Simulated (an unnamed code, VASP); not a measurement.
One calculation of C25O, two programs

The input INCAR:

```
SYSTEM = C25O
PREC = Accurate
ENCUT = 520
EDIFF = 1E-6
ISMEAR = 0
SIGMA = 0.05
LREAL = Auto
LASPH = .TRUE.
NELM = 60
ALGO = Normal
ISIF = 2
LWAVE = .FALSE.
LCHARG = .FALSE.
LDIPOL = .TRUE.
IDIPOL = 3
DIPOL = 0.5 0.5 0.302
GGA = PE
NBANDS = 72
```

The input KPOINTS:

```
regular mesh
0
G
  6 6 1
  0 0 0
```

File POSCAR:

```
C25O
1.0
    5.0509324483      0.0000000000      0.0000000000
   -2.5254662241      4.3742358130      0.0000000000
    0.0000000000      0.0000000000     24.3675695640
C O
25 1
Direct
    0.1666666667      0.3333333333      0.1641526041
    0.1666666667      0.8333333333      0.1641526041
    0.6666666667      0.3333333333      0.1641526041
    0.6666666667      0.8333333333      0.1641526041
    0.0000000000      0.0000000000      0.1853081253
    0.0000000000      0.5000000000      0.1853081253
    0.5000000000      0.0000000000      0.1853081253
    0.5000000000      0.5000000000      0.1853081253
    0.0000000000      0.0000000000      0.2487746889
    0.0000000000      0.5000000000      0.2487746889
    0.5000000000      0.0000000000      0.2487746889
    0.5000000000      0.5000000000      0.2487746889
    0.3333333333      0.1666666667      0.2625971826
    0.3333333333      0.6666666667      0.2625971826
    0.8333333333      0.1666666667      0.2625971826
    0.8333333333      0.6666666667      0.2625971826
    0.3333333333      0.1666666667      0.4254554106
    0.3333333333      0.6666666667      0.4254554106
    0.8333333333      0.1666666667      0.4254554106
    0.8333333333      0.6666666667      0.4254554106
    0.1666666667      0.3333333333      0.4254658856
    0.1666666667      0.8333333333      0.4254658856
    0.6666666667      0.3333333333      0.4254658856
    0.6666666667      0.8333333333      0.4254658856
    0.6666666667      0.8333333333      0.4898957827
    0.8290612096      0.8333333333      0.5235570744
```

Input for the unnamed code:

```yaml
crystal:
  lattice:
    - [5.0509324483, 0.0, 0.0]
    - [-2.5254662241, 4.374235813, 0.0]
    - [0.0, 0.0, 24.367569564]
  atoms:
    - { symbol: C, position: [0.1666666667, 0.3333333333, 0.1641526041] }
    - { symbol: C, position: [0.1666666667, 0.8333333333, 0.1641526041] }
    - { symbol: C, position: [0.6666666667, 0.3333333333, 0.1641526041] }
    - { symbol: C, position: [0.6666666667, 0.8333333333, 0.1641526041] }
    - { symbol: C, position: [0.0, 0.0, 0.1853081253] }
    - { symbol: C, position: [0.0, 0.5, 0.1853081253] }
    - { symbol: C, position: [0.5, 0.0, 0.1853081253] }
    - { symbol: C, position: [0.5, 0.5, 0.1853081253] }
    - { symbol: C, position: [0.0, 0.0, 0.2487746889] }
    - { symbol: C, position: [0.0, 0.5, 0.2487746889] }
    - { symbol: C, position: [0.5, 0.0, 0.2487746889] }
    - { symbol: C, position: [0.5, 0.5, 0.2487746889] }
    - { symbol: C, position: [0.3333333333, 0.1666666667, 0.2625971826] }
    - { symbol: C, position: [0.3333333333, 0.6666666667, 0.2625971826] }
    - { symbol: C, position: [0.8333333333, 0.1666666667, 0.2625971826] }
    - { symbol: C, position: [0.8333333333, 0.6666666667, 0.2625971826] }
    - { symbol: C, position: [0.3333333333, 0.1666666667, 0.4254554106] }
    - { symbol: C, position: [0.3333333333, 0.6666666667, 0.4254554106] }
    - { symbol: C, position: [0.8333333333, 0.1666666667, 0.4254554106] }
    - { symbol: C, position: [0.8333333333, 0.6666666667, 0.4254554106] }
    - { symbol: C, position: [0.1666666667, 0.3333333333, 0.4254658856] }
    - { symbol: C, position: [0.1666666667, 0.8333333333, 0.4254658856] }
    - { symbol: C, position: [0.6666666667, 0.3333333333, 0.4254658856] }
    - { symbol: C, position: [0.6666666667, 0.8333333333, 0.4254658856] }
    - { symbol: C, position: [0.6666666667, 0.8333333333, 0.4898957827] }
    - { symbol: O, position: [0.8290612096, 0.8333333333, 0.5235570744] }
basis:
  ecutwfc: 420
kpoints:
  mp_grid: { grid: [6, 6, 1] }
hamiltonian:
  xc: pbe
  pseudopotentials: { kind: paw, paw: { folder: soft_1 } }
scf:
  occupations: { method: gaussian, width: 0.05 }
output:
  forces: true
  eigenvalues: true
efield:
  axis: 3
  dipole_correction: true
  ramp_width: 0.04
```

Alike in both runs: task single point; functional PBE; k mesh 6 × 6 × 1; occupations gaussian, width 0.05 eV; no spin polarisation.

```csv
,VASP,unnamed code
version,VASP 6.6.1,unnamed code
potentials or method,"VASP PAW PBE potentials, release 64 (C, O)","scalar-relativistic, plane waves, PAW"
plane-wave cutoff (eV),520,420
valence electrons in the cell,106,106
```

```tsv
	VASP	unnamed code	unnamed code less VASP
gap on the k mesh at the Fermi level (eV)	none	none	-
rms of the force components (eV/Å)	2.299	2.300	+0.0009
```

Atom by atom the forces differ by 0.126 eV/Å (rms over components). A gap of «none» marks a metal or a gap that the smearing closes. The functional is the same, so the differences come from potentials, cutoffs and numerics.

Noted on VASP's run: the standard files for N, O and F lose accuracy on very short bonds.

Run times:

|  | unnamed code | VASP |
| --- | --- | --- |
| wall time | 92 s | not given |
| run on | 2 threads | 1 core |
| processor | Arm Neoverse N1 | Intel Xeon 8259CL |
| launch command | `dft run input.yaml --threads 2 --pin off --max-ram 6144MiB --backend cpu --events-out ev --progress --plain --runs-dir out` | `mpirun -np 1 vasp_std > vasp.out` |

Each time is that of a single run on a shared host, so it is rough. A time includes anything else that the run computed. The unnamed code was a development build. These times show the scale of the cost.
